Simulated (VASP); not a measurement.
# GaP (P-1) in VASP: further runs

The runs below take GaP through single point, with r2SCAN.

Everything below comes from runs of VASP 6.6.1. Logs are shortened: lines on timing, memory, paths and dates and some standing lists are left out, and cuts for length are marked.

## (1) The cell of the first run

The typed cell holds 4 atoms: a = 6.843 Å, b = 6.800 Å, c = 6.790 Å, α = 33.08°, β = 33.27°, γ = 33.10°.

## (2) Single point, r2SCAN

File POSCAR:

```
GaP
1.0
    1.9807830500      1.1636691500      6.4461341000
   -1.9052569500      1.1442389500      6.4267039000
    0.0209360500     -2.2114459500      6.4195920000
Ga P
2 2
Direct
    0.4353700000      0.4353700000      0.4353700000
    0.5646300000      0.5646300000      0.5646300000
    0.0573900000      0.0573900000      0.0573900000
    0.9426100000      0.9426100000      0.9426100000
```

File INCAR.step1:

```
SYSTEM = GaP
  ALGO = Normal
  EDIFF = 1E-4
  ENCUT = 520
  GGA = PE
  ISMEAR = -1
  LASPH = .True.
  LCHARG = .False.
  LREAL = .False.
  LWAVE = .True.
  NBANDS = 26
  NELM = 60
  PREC = Accurate
  SIGMA = 0.02
```

File INCAR.step2:

```
SYSTEM = GaP
  ALGO = Normal
  EDIFF = 1E-6
  ENCUT = 520
  ISIF = 2
  ISMEAR = -1
  ISTART = 1
  LASPH = .True.
  LCHARG = .True.
  LELF = .True.
  LMIXTAU = .True.
  LREAL = .False.
  LVHAR = .True.
  LWAVE = .False.
  METAGGA = R2SCAN
  NBANDS = 26
  NELM = 60
  PREC = Accurate
  SIGMA = 0.02
```

File KPOINTS:

```
k-points
0
Gamma
  6 6 6
  0 0 0
```

Potentials or basis: VASP PAW PBE potentials, release 64 (Ga_d, P).

Run with:

```console
$ cat potpaw_PBE.64/Ga_d/POTCAR potpaw_PBE.64/P/POTCAR > POTCAR
$ cp INCAR.step1 INCAR
$ mpirun -np 1 vasp_std > vasp.out
$ cp INCAR.step2 INCAR
$ mpirun -np 1 vasp_std > vasp.out
```

OUTCAR:

```text
SYSTEM = GaP
   EDIFF = 1E-6
   ENCUT = 520
   ISIF = 2
   ISMEAR = -1
   ISTART = 1
   LASPH = .True.
   LREAL = .False.
   METAGGA = R2SCAN
   NELM = 60
   PREC = Accurate

 ion  position               nearest neighbor table
   1  0.435  0.435  0.435-   3 2.40   3 2.40   3 2.41   2 2.49
   2  0.565  0.565  0.565-   4 2.40   4 2.40   4 2.41   1 2.49
   3  0.057  0.057  0.057-   4 2.21   1 2.40   1 2.40   1 2.41
   4  0.943  0.943  0.943-   3 2.21   2 2.40   2 2.40   2 2.41

  LATTYP: Found a triclinic cell.
 ALAT       =     3.8692235914
 B/A-ratio  =     1.0043713055
 C/A-ratio  =     1.7548358330
 COS(alpha) =     0.0061821273
 COS(beta)  =     0.2822678372
 COS(gamma) =     0.4934662570

  Lattice vectors:

 A1 = (   1.9261930000,  -3.3556849000,  -0.0071119000)
 A2 = (   3.8860400000,   0.0194302000,   0.0194302000)
 A3 = (   0.0209360500,  -2.2114459500,   6.4195920000)

Analysis of symmetry for initial positions (statically):
=====================================================================
 Subroutine PRICEL returns:
 Original cell was already a primitive cell.

 Routine SETGRP: Setting up the symmetry group for a
 triclinic supercell.

 Subroutine GETGRP returns: Found  2 space group operations
 (whereof  2 operations were pure point group operations)
 out of a pool of  2 trial point group operations.

The static configuration has the point symmetry S_2 .

Analysis of symmetry for dynamics (positions and initial velocities):
=====================================================================
 Subroutine PRICEL returns:
 Original cell was already a primitive cell.

 Routine SETGRP: Setting up the symmetry group for a
 triclinic supercell.

 Subroutine GETGRP returns: Found  2 space group operations
 (whereof  2 operations were pure point group operations)
 out of a pool of  2 trial point group operations.

The dynamic configuration has the point symmetry S_2 .

 Subroutine INISYM returns: Found  2 space group operations
 (whereof  2 operations are pure point group operations),
 and found     1 'primitive' translations

----------------------------------------------------------------------------------------

                                     Primitive cell

  volume of cell :      84.0964

  direct lattice vectors                    reciprocal lattice vectors
     1.980783050  1.163669150  6.446134100     0.256347087  0.147039930  0.049816867
    -1.905256950  1.144238950  6.426703900    -0.258341261  0.149600568  0.052377506
     0.020936050 -2.211445950  6.419592000     0.001220497 -0.297414175  0.053314771

  length of vectors
     6.843264734  6.800133075  6.789852204     0.299693660  0.303090647  0.302157485

  position of ions in fractional coordinates (direct lattice)
     0.435370000  0.435370000  0.435370000
     0.564630000  0.564630000  0.564630000
     0.057390000  0.057390000  0.057390000
     0.942610000  0.942610000  0.942610000

  ion indices of the primitive-cell ions
   primitive index   ion index
                 1           1
                 2           2
                 3           3
                 4           4

----------------------------------------------------------------------------------------

 KPOINTS: k-points

Automatic generation of k-mesh.
 Grid dimensions read from file:
 generate k-points for:    6    6    6

 Generating k-lattice:

  Cartesian coordinates                     Fractional coordinates (reciprocal lattice)
     0.042724514  0.024506655  0.008302811     0.166666667  0.000000000 -0.000000000
    -0.043056877  0.024933428  0.008729584     0.000000000  0.166666667  0.000000000
     0.000203416 -0.049569029  0.008885795     0.000000000  0.000000000  0.166666667

  Length of vectors
     0.049948943  0.050515108  0.050359581

  Shift w.r.t. Gamma in fractional coordinates (k-lattice)
     0.000000000  0.000000000  0.000000000

 Subroutine IBZKPT returns following result:
 ===========================================

 Found    112 irreducible k-points:

 Following reciprocal coordinates:
            Coordinates               Weight
  0.000000  0.000000  0.000000      1.000000
  0.166667  0.000000 -0.000000      2.000000
  0.333333  0.000000 -0.000000      2.000000
  0.500000  0.000000  0.000000      1.000000
 -0.000000  0.166667 -0.000000      2.000000
  0.166667  0.166667 -0.000000      2.000000
[... 16 lines left out ...]
  0.333333  0.000000  0.166667      2.000000
  0.500000 -0.000000  0.166667      2.000000
 [... further k-points ...]
   k-points           NKPTS =    112   k-points in BZ     NKDIM =    112   number of bands    NBANDS=     26
   number of dos      NEDOS =    301   number of ions     NIONS =      4
   total plane-waves  NPLWV = 145800
   dimension x,y,z NGX =    54 NGY =   54 NGZ =   50
   dimension x,y,z NGXF=   108 NGYF=  108 NGZF=  100
   ions per type =               2   2
   NGX,Y,Z   is equivalent  to a cutoff of  13.12, 13.20, 12.24 a.u.
   NGXF,Y,Z  is equivalent  to a cutoff of  26.24, 26.40, 24.48 a.u.
 SYSTEM =  GaP
   PREC   = accura    normal or accurate (medium, high low for compatibility)
   ISTART =      1    job   : 0-new  1-cont  2-samecut
   ICHARG =      0    charge: 1-file 2-atom 10-const
   ISPIN  =      1    spin polarized calculation?
   LNONCOLLINEAR =      F non collinear calculations
   LSORBIT =      F    spin-orbit coupling
   LASPH  =      T    aspherical Exc in radial PAW
   ENCUT  =  520.0 eV  38.22 Ry    6.18 a.u.  12.72 12.64 12.62*2*pi/ulx,y,z
   NELM   =     60;   NELMIN=  2; NELMDL=  0     # of ELM steps
   EDIFF  = 0.1E-05   stopping-criterion for ELM
   LREAL  =      F    real-space projection
   EDIFFG = 0.1E-04   stopping-criterion for IOM
   NSW    =      0    number of steps for IOM
   IBRION =     -1    ionic relax: 0-MD 1-quasi-New 2-CG
   NFREE  =      0    steps in history (QN), initial steepest desc. (CG)
   ISIF   =      2    stress and relaxation
   ISYM   =      2    0-nonsym 1-usesym 2-fastsym
   POTIM  = 0.5000    time-step for ionic-motion
   TEBEG  =    0.0;   TEEND  =   0.0 temperature during run
   PSTRESS=    0.0 pullay stress
   NELECT =      36.0000    total number of electrons
   NUPDOWN=      -1.0000    fix difference up-down
   EMIN   =  10.00;   EMAX   =-10.00  energy-range for DOS
   EFERMI =   0.00;   METHOD = LEGACY
   ISMEAR =    -1;   SIGMA  =   0.02  broadening in eV -4-tet -1-fermi 0-gaus
   EFERMI_NEDOS =   21; number of points for ismear=-14 and -15
   IALGO  =     38    algorithm
   IMIX   =      4    mixing-type and parameters
     AMIX     =   0.40;   BMIX     =  1.00
     AMIX_MAG =   1.60;   BMIX_MAG =  1.00
  volume/ion in A,a.u.               =      21.02       141.88
  Fermi-wavevector in a.u.,A,eV,Ry     =   1.233815  2.331572 20.712131  1.522299
  Thomas-Fermi vector in A             =   2.368530
   LORBIT       =      0    0 simple, 1 ext, 2 COOP (PROOUT), +10 PAW based schemes
   METAGGA = R2SCAN    functional components
   LHFCALC =     F    Hartree Fock is set to
   AEXX    =    0.0000 exact exchange contribution
   IVDW    =     0    specifies the selected vdW correction
   LEPSILON=     F    determine dielectric tensor
   LRPA    =     F    only Hartree local field effects (RPA)
 non-spin polarized calculation
  energy-cutoff  :      520.00
  volume of cell :       84.10
 maximum number of plane-waves:      2283
 NGX is ok and might be reduce to    54
   NGX = 25   NGY = 25   NGZ = 25

 number of electron      35.9999999 magnetization

 Free energy of the ion-electron system (eV)
  ---------------------------------------------------
  ext. energy  EPLUGINS =         0.00000000
  ---------------------------------------------------
  free energy    TOTEN  =       -42.29175194 eV

  energy without entropy =      -42.29175194  energy(sigma->0) =      -42.29175194

 E-fermi :   4.8684     XC(G=0): -10.3688

 val. band max:        4.4766069367   @ k =   0.0000   0.0000   0.0000
 cond. band min:       5.5030342901   @ k =   0.5000   0.5000   0.0000
 fundamental gap:      1.0264273534
 Fermi energy:         4.8684107598

 k-point     1 :       0.0000    0.0000    0.0000
  band No.  band energies     occupation
      1     -10.7507      2.00000
      2     -10.6226      2.00000
      3     -10.6221      2.00000
      4     -10.6083      2.00000
      5     -10.6055      2.00000
      6     -10.5473      2.00000
[... 18 lines left out ...]
     25       9.2269      0.00000
     26      13.1464      0.00000

 k-point     2 :       0.1667    0.0000   -0.0000
  band No.  band energies     occupation
      1     -10.7463      2.00000
      2     -10.6584      2.00000
      3     -10.6247      2.00000
      4     -10.6188      2.00000
      5     -10.5942      2.00000
      6     -10.5514      2.00000
[... 18 lines left out ...]
     25      10.1379      0.00000
     26      12.4251      0.00000

 k-point     3 :       0.3333    0.0000   -0.0000
  band No.  band energies     occupation
      1     -10.7448      2.00000
      2     -10.7091      2.00000
      3     -10.6489      2.00000
      4     -10.6143      2.00000
      5     -10.5715      2.00000
      6     -10.5613      2.00000
[... 18 lines left out ...]
     25      11.7129      0.00000
     26      12.0466      0.00000

 k-point     4 :       0.5000    0.0000    0.0000
  band No.  band energies     occupation
      1     -10.7531      2.00000
      2     -10.7224      2.00000
      3     -10.6571      2.00000
      4     -10.6129      2.00000
      5     -10.5666      2.00000
      6     -10.5602      2.00000
[... 18 lines left out ...]
     25      11.3439      0.00000
     26      11.5880      0.00000
[... 496 lines left out ...]
      1     -10.7459      2.00000
      2     -10.6544      2.00000
      3     -10.6274      2.00000
      4     -10.6198      2.00000
      5     -10.5949      2.00000
      6     -10.5524      2.00000
[... 18 lines left out ...]
     25      10.3814      0.00000
     26      11.9824      0.00000

 k-point    23 :       0.3333    0.0000    0.1667
  band No.  band energies     occupation
      1     -10.7410      2.00000
      2     -10.6931      2.00000
      3     -10.6491      2.00000
      4     -10.6135      2.00000
      5     -10.5845      2.00000
      6     -10.5533      2.00000
[... 18 lines left out ...]
     25      10.6198      0.00000
     26      12.4499      0.00000

 k-point    24 :       0.5000   -0.0000    0.1667
  band No.  band energies     occupation
      1     -10.7458      2.00000
      2     -10.7159      2.00000
      3     -10.6613      2.00000
      4     -10.6108      2.00000
      5     -10.5823      2.00000
      6     -10.5484      2.00000
[... 18 lines left out ...]
     25      11.4257      0.00000
     26      12.7982      0.00000

 [... further k-points ...]

------------------------ aborting loop because EDIFF is reached ----------------------------------------

  FORCE on cell =-STRESS in cart. coord.  units (eV):
  Direction    XX          YY          ZZ          XY          YZ          ZX
  --------------------------------------------------------------------------------------
  -------------------------------------------------------------------------------------
  Total       -1.1626924     -1.3478359     -1.3341864     -0.2497238     -0.2892760     -0.1958567
  in kB      -22.1512507    -25.6785467    -25.4185002     -4.7576603     -5.5111951     -3.7314004
  external PRESSURE =     -24.4160992 kB  Pullay stress =       0.0000000 kB

 VOLUME and BASIS-vectors are now :
 -----------------------------------------------------------------------------
  energy-cutoff  :      520.00
  volume of cell :       84.10
      direct lattice vectors                 reciprocal lattice vectors
     1.980783050  1.163669150  6.446134100     0.256347087  0.147039930  0.049816867
    -1.905256950  1.144238950  6.426703900    -0.258341261  0.149600568  0.052377506
     0.020936050 -2.211445950  6.419592000     0.001220497 -0.297414175  0.053314771

 POSITION                                       TOTAL-FORCE (eV/Angst)
 -----------------------------------------------------------------------------------
      0.04200      0.04200      8.39935         0.009730     -0.034948      0.055397
      0.05447      0.05447     10.89308        -0.009730      0.034948     -0.055397
      0.00554      0.00554      1.10719        -0.022762      0.031613     -0.007127
      0.09093      0.09093     18.18524         0.022762     -0.031613      0.007127
 -----------------------------------------------------------------------------------
    total drift:                                0.000000      0.000000      0.000000

  FREE ENERGIE OF THE ION-ELECTRON SYSTEM (eV)
  ---------------------------------------------------
  free  energy   TOTEN  =       -42.2917519351 eV

  energy  without entropy=      -42.2917519351  energy(sigma->0) =      -42.29175194
```

It took 27 min on 1 thread of Intel Xeon Platinum 8559C (Emerald Rapids), shared host; peak memory 0.5 GiB.

Results:

| Property | Result |
| --- | --- |
| Free energy | -42.2918 eV |
| Pressure | -2.4 GPa |
| Largest force | 0.066 eV/Å |
| Band gap on the k mesh | 1.03 eV, indirect (least direct gap 1.45 eV) |

Forces on the atoms (eV/Å):
```
Ga   0.010 -0.035  0.055
Ga  -0.010  0.035 -0.055
P   -0.023  0.032 -0.007
P    0.023 -0.032  0.007
```

Caveat: the PAW data sets were made with another functional, which shifts forces and pressure a little.

## (3) Single point, r2SCAN

File POSCAR:

```
GaP
1.0
    2.0185461000      1.2055383000      6.4614582000
   -1.8674939000      1.1666779000      6.4225978000
    0.0418721000     -2.1792919000      6.4083740000
Ga P
2 2
Direct
    0.4353700000      0.4353700000      0.4353700000
    0.5646300000      0.5646300000      0.5646300000
    0.0573900000      0.0573900000      0.0573900000
    0.9426100000      0.9426100000      0.9426100000
```

File INCAR.step1:

```
SYSTEM = GaP
ALGO = Normal
EDIFF = 1E-4
ENCUT = 520
GGA = PE
ISMEAR = -1
LASPH = .True.
LCHARG = .False.
LREAL = .False.
LWAVE = .True.
NBANDS = 26
NELM = 100
PREC = Accurate
SIGMA = 0.02
```

File INCAR.step2:

```
SYSTEM = GaP
ALGO = Normal
EDIFF = 1E-6
ENCUT = 520
ISIF = 2
ISMEAR = -1
ISTART = 1
LASPH = .True.
LCHARG = .True.
LELF = .True.
LMIXTAU = .True.
LREAL = .False.
LVHAR = .True.
LWAVE = .False.
METAGGA = R2SCAN
NBANDS = 26
NELM = 100
PREC = Accurate
SIGMA = 0.02
```

KPOINTS is that of step 2.

Potentials or basis: VASP PAW PBE potentials, release 64 (Ga_d, P).

Run with:

```console
$ cat potpaw_PBE.64/Ga_d/POTCAR potpaw_PBE.64/P/POTCAR > POTCAR
$ cp INCAR.step1 INCAR
$ mpirun -np 1 vasp_std > vasp.out
$ cp INCAR.step2 INCAR
$ mpirun -np 1 vasp_std > vasp.out
```

Wall time 26 min (1 thread of Intel Xeon Platinum 8559C (Emerald Rapids), shared host); peak memory 0.48 GiB.

The run converged. Its results:

```yaml
Free_energy: -42.2810 eV
Pressure: -2.4 GPa
Largest_force: 0.091 eV/Å
Band_gap_on_the_k_mesh: 0.97 eV, indirect (least direct gap 1.40 eV)
```

Forces in eV/Å, atoms in the order of the input:
```
Ga   0.018 -0.067  0.058
Ga  -0.018  0.067 -0.058
P   -0.046  0.062 -0.010
P    0.046 -0.062  0.010
```

Stress tensor (GPa, compression positive):
```
-2.03 -0.96 -0.77
-0.96 -2.71 -1.10
-0.77 -1.10 -2.53
```

Levels at points of the mesh, in eV from the valence-band top:
| k point | band 14 | band 15 | band 16 | band 17 | band 18 | band 19 | band 20 | band 21 | band 22 | band 23 |
| --- | --- | --- | --- | --- | --- | --- | --- | --- | --- | --- |
| (0.00, 0.00, 0.00) | -2.06 | -1.86 | -0.36 | -0.10 | 0.00 | 1.40 | 1.87 | 2.97 | 3.81 | 3.95 |
| (0.50, 0.00, 0.00) | -5.81 | -4.73 | -2.91 | -2.84 | -1.75 | 2.00 | 3.09 | 4.03 | 4.89 | 6.64 |
| (0.00, 0.50, 0.00) | -5.75 | -4.66 | -3.13 | -2.76 | -1.98 | 1.70 | 2.85 | 3.88 | 4.73 | 6.32 |
| (0.50, 0.50, 0.00) | -6.98 | -4.06 | -3.32 | -1.36 | -0.53 | 0.97 | 1.68 | 1.78 | 4.27 | 4.41 |
| (0.00, 0.00, 0.50) | -5.74 | -4.67 | -3.05 | -2.76 | -1.90 | 1.82 | 2.91 | 3.87 | 4.63 | 6.44 |
| (0.50, 0.00, 0.50) | -7.00 | -4.03 | -3.40 | -1.44 | -0.57 | 0.98 | 1.58 | 1.71 | 4.17 | 4.40 |
| (0.00, 0.50, 0.50) | -7.05 | -3.96 | -3.19 | -1.21 | -0.65 | 1.02 | 1.84 | 1.86 | 4.25 | 4.47 |
| (0.50, 0.50, 0.50) | -3.84 | -1.94 | -1.78 | -0.44 | -0.23 | 1.41 | 2.65 | 4.00 | 4.16 | 5.24 |

Caveat: the PAW data sets were made with another functional, which shifts forces and pressure a little. A k mesh can miss the band edges.
